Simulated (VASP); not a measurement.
# WSeS in VASP: further runs

WSeS is run at these levels: PBE+D3(BJ); tasks: single point.

Program: VASP 6.6.1. These are calculated values, not measurements. Logs are shortened: lines on timing, memory, paths and dates and some standing lists are left out, and cuts for length are marked.

## (1) The cell of the first run

The cell holds a slab with vacuum, 3 atoms: a = 3.222 Å, b = 3.222 Å, c = 32.000 Å, α = 90.00°, β = 90.00°, γ = 120.00°.

## (2) Single point, PBE+D3(BJ)

The input, INCAR:

```
SYSTEM = WSeS
PREC = Accurate
ENCUT = 400
EDIFF = 1E-6
ISMEAR = 0
SIGMA = 0.02
LREAL = .False.
LASPH = .True.
NELM = 120
ALGO = Normal
ISIF = 2
LWAVE = .False.
LCHARG = .False.
LDIPOL = .True.
IDIPOL = 3
DIPOL = 0.5 0.5 0.500
GGA = PE
IVDW = 12
NBANDS = 20
GGA_COMPAT = .False.
NELMDL = -8
```

The input, KPOINTS:

```
Automatic mesh
0
Gamma
  12 12 1
  0 0 0
```

The input, POSCAR:

```
WSeS
1.0
    3.2220000000      0.0000000000      0.0000000000
   -1.6110000000      2.7903338510      0.0000000000
    0.0000000000      0.0000000000     32.0000000000
W S Se
1 1 1
Direct
    0.0000000000      0.0000000000      0.5019279004
    0.3333333333      0.6666666667      0.5518024238
    0.3333333333      0.6666666667      0.4463649238
```

Potentials or basis: VASP PAW PBE potentials, release 64 (W_sv, S, Se).

Command:

```sh
> cat potpaw_PBE.64/W_sv/POTCAR potpaw_PBE.64/S/POTCAR potpaw_PBE.64/Se/POTCAR > POTCAR
> mpirun -np 1 vasp_std > vasp.out
```

OUTCAR:

```text
SYSTEM = WSeS
   PREC = Accurate
   ENCUT = 400
   EDIFF = 1E-6
   ISMEAR = 0
   LREAL = .False.
   LASPH = .True.
   NELM = 120
   ISIF = 2
   GGA = PE
   IVDW = 12
   NELMDL = -8
 IVDW          = 12

 ion  position               nearest neighbor table
   1  0.000  0.000  0.502-   2 2.45   2 2.45   2 2.45   3 2.57   3 2.57   3 2.57
   2  0.333  0.667  0.552-   1 2.45   1 2.45   1 2.45
   3  0.333  0.667  0.446-   1 2.57   1 2.57   1 2.57

  LATTYP: Found a hexagonal cell.
 ALAT       =     3.2220000000
 C/A-ratio  =     9.9317194289

  Lattice vectors:

 A1 = (   3.2220000000,   0.0000000000,   0.0000000000)
 A2 = (  -1.6110000000,   2.7903338510,   0.0000000000)
 A3 = (   0.0000000000,   0.0000000000,  32.0000000000)

Analysis of symmetry for initial positions (statically):
=====================================================================
 Subroutine PRICEL returns:
 Original cell was already a primitive cell.

 Routine SETGRP: Setting up the symmetry group for a
 hexagonal supercell.

 Subroutine GETGRP returns: Found  6 space group operations
 (whereof  6 operations were pure point group operations)
 out of a pool of 24 trial point group operations.

The static configuration has the point symmetry C_3v.

Analysis of symmetry for dynamics (positions and initial velocities):
=====================================================================
 Subroutine PRICEL returns:
 Original cell was already a primitive cell.

 Routine SETGRP: Setting up the symmetry group for a
 hexagonal supercell.

 Subroutine GETGRP returns: Found  6 space group operations
 (whereof  6 operations were pure point group operations)
 out of a pool of 24 trial point group operations.

The dynamic configuration has the point symmetry C_3v.

 Subroutine INISYM returns: Found  6 space group operations
 (whereof  6 operations are pure point group operations),
 and found     1 'primitive' translations

----------------------------------------------------------------------------------------

                                     Primitive cell

  volume of cell :     287.6946

  direct lattice vectors                    reciprocal lattice vectors
     3.222000000  0.000000000  0.000000000     0.310366232  0.179190028  0.000000000
    -1.611000000  2.790333851  0.000000000     0.000000000  0.358380055  0.000000000
     0.000000000  0.000000000 32.000000000     0.000000000  0.000000000  0.031250000

  length of vectors
     3.222000000  3.222000000 32.000000000     0.358380055  0.358380055  0.031250000

  position of ions in fractional coordinates (direct lattice)
     0.000000000  0.000000000  0.501927900
     0.333333333  0.666666667  0.551802424
     0.333333333  0.666666667  0.446364924

  ion indices of the primitive-cell ions
   primitive index   ion index
                 1           1
                 2           2
                 3           3

----------------------------------------------------------------------------------------

 KPOINTS: Automatic mesh

Automatic generation of k-mesh.
 Grid dimensions read from file:
 generate k-points for:   12   12    1

 Generating k-lattice:

  Cartesian coordinates                     Fractional coordinates (reciprocal lattice)
     0.025863853  0.014932502  0.000000000     0.083333333  0.000000000  0.000000000
     0.000000000  0.029865005  0.000000000     0.000000000  0.083333333  0.000000000
     0.000000000  0.000000000  0.031250000     0.000000000  0.000000000  1.000000000

  Length of vectors
     0.029865005  0.029865005  0.031250000

  Shift w.r.t. Gamma in fractional coordinates (k-lattice)
     0.000000000  0.000000000  0.000000000

 Subroutine IBZKPT returns following result:
 ===========================================

 Found     19 irreducible k-points:

 Following reciprocal coordinates:
            Coordinates               Weight
  0.000000  0.000000  0.000000      1.000000
  0.083333  0.000000  0.000000      6.000000
  0.166667  0.000000  0.000000      6.000000
  0.250000  0.000000  0.000000      6.000000
  0.333333  0.000000  0.000000      6.000000
  0.416667 -0.000000  0.000000      6.000000
[... 11 lines left out ...]
  0.333333  0.250000  0.000000     12.000000
  0.333333  0.333333  0.000000      2.000000
   k-points           NKPTS =     19   k-points in BZ     NKDIM =     19   number of bands    NBANDS=     20
   number of dos      NEDOS =    301   number of ions     NIONS =      3
   total plane-waves  NPLWV = 120960
   dimension x,y,z NGX =    24 NGY =   24 NGZ =  210
   dimension x,y,z NGXF=    48 NGYF=   48 NGZF=  420
   ions per type =               1   1   1
   NGX,Y,Z   is equivalent  to a cutoff of  12.38, 12.38, 10.91 a.u.
   NGXF,Y,Z  is equivalent  to a cutoff of  24.77, 24.77, 21.82 a.u.
 SYSTEM =  WSeS
   PREC   = accura    normal or accurate (medium, high low for compatibility)
   ISTART =      0    job   : 0-new  1-cont  2-samecut
   ICHARG =      2    charge: 1-file 2-atom 10-const
   ISPIN  =      1    spin polarized calculation?
   LNONCOLLINEAR =      F non collinear calculations
   LSORBIT =      F    spin-orbit coupling
   LASPH  =      T    aspherical Exc in radial PAW
   ENCUT  =  400.0 eV  29.40 Ry    5.42 a.u.   5.25  5.25 52.18*2*pi/ulx,y,z
   NELM   =    120;   NELMIN=  2; NELMDL= -8     # of ELM steps
   EDIFF  = 0.1E-05   stopping-criterion for ELM
   LREAL  =      F    real-space projection
   EDIFFG = 0.1E-04   stopping-criterion for IOM
   NSW    =      0    number of steps for IOM
   IBRION =     -1    ionic relax: 0-MD 1-quasi-New 2-CG
   NFREE  =      0    steps in history (QN), initial steepest desc. (CG)
   ISIF   =      2    stress and relaxation
   ISYM   =      2    0-nonsym 1-usesym 2-fastsym
   POTIM  = 0.5000    time-step for ionic-motion
   TEBEG  =    0.0;   TEEND  =   0.0 temperature during run
   PSTRESS=    0.0 pullay stress
   NELECT =      26.0000    total number of electrons
   NUPDOWN=      -1.0000    fix difference up-down
   EMIN   =  10.00;   EMAX   =-10.00  energy-range for DOS
   EFERMI =   0.00;   METHOD = LEGACY
   ISMEAR =     0;   SIGMA  =   0.02  broadening in eV -4-tet -1-fermi 0-gaus
   EFERMI_NEDOS =   21; number of points for ismear=-14 and -15
   IALGO  =     38    algorithm
   IMIX   =      4    mixing-type and parameters
     AMIX     =   0.40;   BMIX     =  1.00
     AMIX_MAG =   1.60;   BMIX_MAG =  1.00
  volume/ion in A,a.u.               =      95.90       647.15
  Fermi-wavevector in a.u.,A,eV,Ry     =   0.734664  1.388314  7.343487  0.539731
  Thomas-Fermi vector in A             =   1.827672
   LORBIT       =      0    0 simple, 1 ext, 2 COOP (PROOUT), +10 PAW based schemes
   GGA     = PE    functional components
   LHFCALC =     F    Hartree Fock is set to
   AEXX    =    0.0000 exact exchange contribution
   IVDW    =    12    specifies the selected vdW correction
   LEPSILON=     F    determine dielectric tensor
   LRPA    =     F    only Hartree local field effects (RPA)
 non-spin polarized calculation
 Gauss-broadening in eV      SIGMA  =   0.02
  energy-cutoff  :      400.00
  volume of cell :      287.69
 maximum number of plane-waves:      5261
 NGX is ok and might be reduce to    24
   NGX = 11   NGY = 11   NGZ =105

 number of electron      26.0000006 magnetization

 dipolmoment           0.000000      0.000000      0.036178 electrons x Angstroem

 Free energy of the ion-electron system (eV)
  ---------------------------------------------------
  ext. energy  EPLUGINS =         0.00000000
  ---------------------------------------------------
  free energy    TOTEN  =       -22.56613464 eV

  energy without entropy =      -22.56613464  energy(sigma->0) =      -22.56613464

 E-fermi :  -2.8773     XC(G=0):  -2.5289

 val. band max:       -2.9884251795   @ k =   0.3333   0.3333   0.0000
 cond. band min:      -1.3979523265   @ k =   0.1667   0.1667   0.0000
 fundamental gap:      1.5904728530
 Fermi energy:        -2.8772523346

 k-point     1 :       0.0000    0.0000    0.0000
  band No.  band energies     occupation
      1     -77.0736      2.00000
      2     -41.3007      2.00000
      3     -41.1309      2.00000
      4     -41.1309      2.00000
      5     -17.6658      2.00000
      6     -16.3379      2.00000
[... 12 lines left out ...]
     19       2.0300      0.00000
     20       2.2060      0.00000

 k-point     2 :       0.0833    0.0000    0.0000
  band No.  band energies     occupation
      1     -77.0727      2.00000
      2     -41.2973      2.00000
      3     -41.1500      2.00000
      4     -41.1354      2.00000
      5     -17.5573      2.00000
      6     -16.2828      2.00000
[... 12 lines left out ...]
     19       2.2245      0.00000
     20       2.3722      0.00000

 k-point     3 :       0.1667    0.0000    0.0000
  band No.  band energies     occupation
      1     -77.0702      2.00000
      2     -41.2880      2.00000
      3     -41.2018      2.00000
      4     -41.1477      2.00000
      5     -17.2460      2.00000
      6     -16.1256      2.00000
[... 12 lines left out ...]
     19       2.6495      0.00000
     20       2.7910      0.00000

 k-point     4 :       0.2500    0.0000    0.0000
  band No.  band energies     occupation
      1     -77.0667      2.00000
      2     -41.2755      2.00000
      3     -41.2716      2.00000
      4     -41.1643      2.00000
      5     -16.7762      2.00000
      6     -15.8929      2.00000
[... 12 lines left out ...]
     19       3.2735      0.00000
     20       3.3901      0.00000

 k-point     5 :       0.3333    0.0000    0.0000
  band No.  band energies     occupation
      1     -77.0634      2.00000
      2     -41.3410      2.00000
      3     -41.2625      2.00000
      4     -41.1810      2.00000
      5     -16.2331      2.00000
      6     -15.6334      2.00000
[... 12 lines left out ...]
     19       3.6226      0.00000
     20       4.0891      0.00000

 k-point     6 :       0.4167   -0.0000    0.0000
  band No.  band energies     occupation
      1     -77.0609      2.00000
      2     -41.3912      2.00000
      3     -41.2532      2.00000
      4     -41.1931      2.00000
      5     -15.7643      2.00000
      6     -15.4194      2.00000
[... 12 lines left out ...]
     19       3.9347      0.00000
     20       4.2771      0.00000

 k-point     7 :       0.5000    0.0000    0.0000
  band No.  band energies     occupation
      1     -77.0599      2.00000
      2     -41.4094      2.00000
      3     -41.2498      2.00000
      4     -41.1975      2.00000
      5     -15.5722      2.00000
      6     -15.3325      2.00000
[... 12 lines left out ...]
     19       4.1810      0.00000
     20       4.3128      0.00000
[... 162 lines left out ...]
 k-point    15 :       0.3333    0.1667    0.0000
  band No.  band energies     occupation
      1     -77.0600      2.00000
      2     -41.3745      2.00000
      3     -41.2498      2.00000
      4     -41.2335      2.00000
      5     -15.6030      2.00000
      6     -15.3273      2.00000
[... 12 lines left out ...]
     19       4.5665      0.00000
     20       5.1386      0.00000

 k-point    16 :       0.4167    0.1667    0.0000
  band No.  band energies     occupation
      1     -77.0592      2.00000
      2     -41.3866      2.00000
      3     -41.2468      2.00000
      4     -41.2412      2.00000
      5     -15.4356      2.00000
      6     -15.2456      2.00000
[... 12 lines left out ...]
     19       4.9493      0.00000
     20       5.5486      0.00000

 k-point    17 :       0.2500    0.2500    0.0000
  band No.  band energies     occupation
      1     -77.0600      2.00000
      2     -41.3579      2.00000
      3     -41.2505      2.00000
      4     -41.2498      2.00000
      5     -15.6130      2.00000
      6     -15.3254      2.00000
[... 12 lines left out ...]
     19       4.5798      0.00000
     20       4.9606      0.00000

 k-point    18 :       0.3333    0.2500    0.0000
  band No.  band energies     occupation
      1     -77.0587      2.00000
      2     -41.3611      2.00000
      3     -41.2787      2.00000
      4     -41.2451      2.00000
      5     -15.3567      2.00000
      6     -15.1929      2.00000
[... 12 lines left out ...]
     19       4.3486      0.00000
     20       5.6507      0.00000

 k-point    19 :       0.3333    0.3333    0.0000
  band No.  band energies     occupation
      1     -77.0582      2.00000
      2     -41.3374      2.00000
      3     -41.3141      2.00000
      4     -41.2434      2.00000
      5     -15.2673      2.00000
      6     -15.1373      2.00000
[... 12 lines left out ...]
     19       3.8302      0.00000
     20       5.9898      0.00000

------------------------ aborting loop because EDIFF is reached ----------------------------------------

 vacuum level on the upper side and lower side of the slab       (xc-potential included)         0.350        -0.365

 Edisp (eV)   -0.95899

 E8    (eV) :    -0.4439

  FORCE on cell =-STRESS in cart. coord.  units (eV):
  Direction    XX          YY          ZZ          XY          YZ          ZX
  --------------------------------------------------------------------------------------
  -------------------------------------------------------------------------------------
  Total      -1.11995    -1.11995    -3.21881    -0.00000     0.00000     0.00000
  in kB      -6.23704    -6.23704   -17.92561    -0.00000     0.00000     0.00000
  external pressure =      -10.13 kB  Pullay stress =        0.00 kB

 VOLUME and BASIS-vectors are now :
 -----------------------------------------------------------------------------
  energy-cutoff  :      400.00
  volume of cell :      287.69
      direct lattice vectors                 reciprocal lattice vectors
     3.222000000  0.000000000  0.000000000     0.310366232  0.179190028  0.000000000
    -1.611000000  2.790333851  0.000000000     0.000000000  0.358380055  0.000000000
     0.000000000  0.000000000 32.000000000     0.000000000  0.000000000  0.031250000

 POSITION                                       TOTAL-FORCE (eV/Angst)
 -----------------------------------------------------------------------------------
      0.00000      0.00000     16.06169         0.000000      0.000000      0.006357
     -0.00000      1.86022     17.65768        -0.000000      0.000000     -0.949582
     -0.00000      1.86022     14.28368         0.000000     -0.000000      0.943225
 -----------------------------------------------------------------------------------
    total drift:                                0.000000     -0.000000      0.000175

  FREE ENERGIE OF THE ION-ELECTRON SYSTEM (eV)
  ---------------------------------------------------
  free  energy   TOTEN  =       -23.5251232177 eV

  energy  without entropy=      -23.5251232177  energy(sigma->0) =      -23.52512322

 vacuum level on the upper side and lower side of the slab         2.672         1.944
```

It took 3.1 min on 1 thread of Intel Xeon 8481C, shared host; peak memory 0.38 GiB.

Results:

```
Free energy                : -23.5251 eV
Largest force              : 0.950 eV/Å
Band gap on the k mesh     : 1.59 eV (least direct gap 1.93 eV)
Dispersion energy per atom : -0.320 eV
```

Forces in eV/Å, atoms in the order of the input:
```
W    0.000  0.000  0.006
S    0.000  0.000 -0.950
Se   0.000  0.000  0.943
```

Levels at points of the mesh, in eV from the valence-band top:
| k point | band 9 | band 10 | band 11 | band 12 | band 13 | band 14 | band 15 | band 16 | band 17 | band 18 |
| --- | --- | --- | --- | --- | --- | --- | --- | --- | --- | --- |
| (0.00, 0.00, 0.00) | -2.38 | -2.38 | -1.01 | -1.01 | -0.37 | 2.86 | 2.86 | 3.08 | 3.08 | 4.30 |
| (0.50, 0.00, 0.00) | -4.18 | -2.98 | -2.34 | -0.97 | -0.83 | 2.76 | 2.89 | 3.73 | 4.32 | 4.84 |

Caveat: spin-orbit coupling is left out, which moves the levels of the heavy elements.

## (3) Single point, PBE+D3(BJ)

This run uses another cell than the first one.

INCAR is that of step 2.

KPOINTS is that of step 2.

The input, POSCAR:

```
WSeS
1.0
    3.1360000000      0.0000000000      0.0000000000
   -1.5680000000      2.7158556663      0.0000000000
    0.0000000000      0.0000000000     32.0000000000
W S Se
1 1 1
Direct
    0.0000000000      0.0000000000      0.5016893361
    0.3333333333      0.6666666667      0.5473805488
    0.3333333333      0.6666666667      0.4507867988
```

Potentials or basis: VASP PAW PBE potentials, release 64 (W_sv, S, Se).

Command:

```sh
> cat potpaw_PBE.64/W_sv/POTCAR potpaw_PBE.64/S/POTCAR potpaw_PBE.64/Se/POTCAR > POTCAR
> mpirun -np 1 vasp_std > vasp.out
```

Wall time 2.7 min (1 thread of Intel Xeon 8481C, shared host); peak memory 0.3 GiB.

Results (log left out):

| Item | Value |
| --- | --- |
| Free energy | -23.2122 eV |
| Largest force | 2.695 eV/Å |
| Band gap on the k mesh | 1.89 eV (least direct gap 1.90 eV) |
| Dispersion energy per atom | -0.349 eV |

Forces on the atoms (eV/Å):
```
W    0.000  0.000  0.158
S    0.000  0.000  2.537
Se   0.000  0.000 -2.695
```

Levels at points of the mesh, in eV from the valence-band top:
```tsv
k point	band 9	band 10	band 11	band 12	band 13	band 14	band 15	band 16	band 17	band 18
(0.00, 0.00, 0.00)	-3.08	-2.26	-1.42	-1.42	0.00	3.34	3.34	3.81	3.81	4.63
(0.50, 0.00, 0.00)	-4.63	-3.57	-2.09	-0.98	-0.94	3.06	3.44	4.29	5.25	5.38
```

Caveat: spin-orbit coupling is left out, which moves the levels of the heavy elements.

[end of part 1 of 2]
